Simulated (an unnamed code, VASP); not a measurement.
InSb: VASP beside the unnamed code

Contents of INCAR:

```
SYSTEM = InSb
ALGO     = Normal         ! electronic algorithm
EDIFF    = 1E-8           ! SCF threshold, eV
ENCUT    = 520            ! plane-wave cutoff, eV
GGA      = PE             ! functional
ISIF     = 2              ! what is computed and relaxed
ISMEAR   = -1             ! smearing method
LASPH    = .True.         ! aspherical terms in the spheres
LCHARG   = .False.        ! write CHGCAR
LEFG     = .True.       
LREAL    = .False.        ! projectors in reciprocal space
LWAVE    = .False.        ! write WAVECAR
NBANDS   = 26             ! bands
NELM     = 100            ! most SCF steps
PREC     = Accurate       ! precision mode
SIGMA    = 0.08           ! smearing width, eV
```

Contents of KPOINTS:

```
k-points
0
Gamma
  6 6 11
  0 0 0
```

File POSCAR:

```
InSb
1.0
    5.3924778551      0.0000000000      0.0000000000
    0.0000000000      5.7498289170      0.0000000000
    0.0000000000      0.0000000000      3.0832853594
In Sb
2 2
Direct
    0.0000000000      0.0000000000      0.0000000000
    0.5000000000      0.5000000000      0.0000000000
    0.5000000000      0.0000000000      0.8350000000
    0.0000000000      0.5000000000      0.1650000000
```

Input for the unnamed code:

```yaml
crystal:
  lattice:
    - [5.3924778551, 0.0, 0.0]
    - [0.0, 5.749828917, 0.0]
    - [0.0, 0.0, 3.0832853594]
  atoms:
    - { symbol: In, position: [0.0, 0.0, 0.0] }
    - { symbol: In, position: [0.5, 0.5, 0.0] }
    - { symbol: Sb, position: [0.5, 0.0, 0.835] }
    - { symbol: Sb, position: [0.0, 0.5, 0.165] }
kpoints:
  mp_grid: { grid: [6, 6, 11] }
scf:
  occupations: { method: fermi_dirac, width: 0.08 }
hamiltonian:
  xc: pbe
  pseudopotentials: { kind: all_electron, datasets: crystal }
output:
  forces: true
  stress: true
  eigenvalues: true
  efg: { contact_densities: true }
```

Change from the starting cell: volume scaled by 1.02, crystal datasets.

Alike in both runs: task electric field gradients; functional PBE; k mesh 6 × 6 × 11; occupations fermi-dirac, width 0.08 eV; no spin polarisation.

|  | VASP | unnamed code |
| --- | --- | --- |
| version | VASP 6.6.1 | unnamed code |
| potentials or method | VASP PAW PBE potentials, release 64 (In_d, Sb), cutoff 520 eV | all-electron PAW with datasets made for the crystal, scalar-relativistic |

VASP gave:

- pressure (GPa): 15.5
- traceless stress, the component that is largest in VASP (GPa): 11.31
- rms of the force components (eV/Å): 0.306
- size of Vzz on the site where it differs most (V/Å²): 81.2

Problem. Estimate the unnamed code's values.

Solution. Pressure (GPa): 15.6; traceless stress, the component that is largest in VASP (GPa): 11.33; rms of the force components (eV/Å): 0.306; size of Vzz on the site where it differs most (V/Å²): 73.3.

Atom by atom the forces differ by 0.001 eV/Å (rms over components). The unnamed code ran all-electron here, and VASP with PAW potentials.

Neither program's run includes spin-orbit coupling.

Run times:

|  | VASP | unnamed code |
| --- | --- | --- |
| wall time | not given | 28 s |
| run on | 1 core | 1 thread |
| processor | Intel Xeon Platinum 8488C (Sapphire Rapids) | Arm Neoverse V1 |
| launch command | `mpirun -np 1 vasp_std > vasp.out` | `dft run input.yaml --threads 1 --pin off --max-ram 4096MiB --backend cpu --events-out ev --progress --plain --runs-dir out` |

Each run was timed once on a host shared with other jobs, which can slow it. A run may also have computed things that aren't shown. The unnamed code was a development build. These times show the scale of the cost.
